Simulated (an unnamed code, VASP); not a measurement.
## NiSO: VASP beside the unnamed code

```
CELL_PARAMETERS angstrom
3.41442 0.00000 0.00000
-1.70721 2.92740 0.00000
0.00000 0.00000 29.09659
ATOMIC_POSITIONS crystal
Ni 0.33131 0.66262 0.30950
O 0.66905 0.33809 0.33844
S 0.66631 0.33262 0.28000
```

Change from the starting cell: uniaxial_y strain -1.0%.

Alike in both runs: task single point; functional r2SCAN; k mesh 12 × 12 × 1; no spin polarisation.

|  | VASP | unnamed code |
| --- | --- | --- |
| version | VASP 6.6.1 | unnamed code |
| potentials or method | VASP PAW PBE potentials, release 64 (Ni, O, S) | plane waves, PAW |
| plane-wave cutoff (eV) | 520 | 500 |
| occupations | gaussian, width 0.01 eV | fixed |
| valence electrons in the cell | 22 | 30 |

The unnamed code gave:

* gap on the k mesh at the Fermi level (eV): 0.34
* rms of the force components (eV/Å): 0.001

Q: What did VASP give for the same quantities?

A: gap on the k mesh at the Fermi level (eV): 0.33; rms of the force components (eV/Å): 0.008.

VASP's potentials were made for PBE, not for r2SCAN. Atom by atom the forces differ by 0.008 eV/Å (rms over components). VASP's potentials hold 22 valence electrons a cell and the unnamed code's 30, so a difference there can come from the potentials and not from the codes.

Run times:

|  | VASP | unnamed code |
| --- | --- | --- |
| wall time | not given | 57 s |
| run on | 1 core | 4 threads |
| processor | virtual AMD Turin | Intel Xeon at 2.5 GHz (Skylake/Cascade Lake) |
| launch command | `mpirun -np 1 vasp_std > vasp.out` | `dft run input.yaml --threads 4 --pin off --max-ram 5529MiB --backend cpu --events-out ev --progress --plain --runs-dir out` |

Each time is that of a single run on a shared host, so it is rough. A run may also have computed things that aren't shown. The unnamed code was a development build.
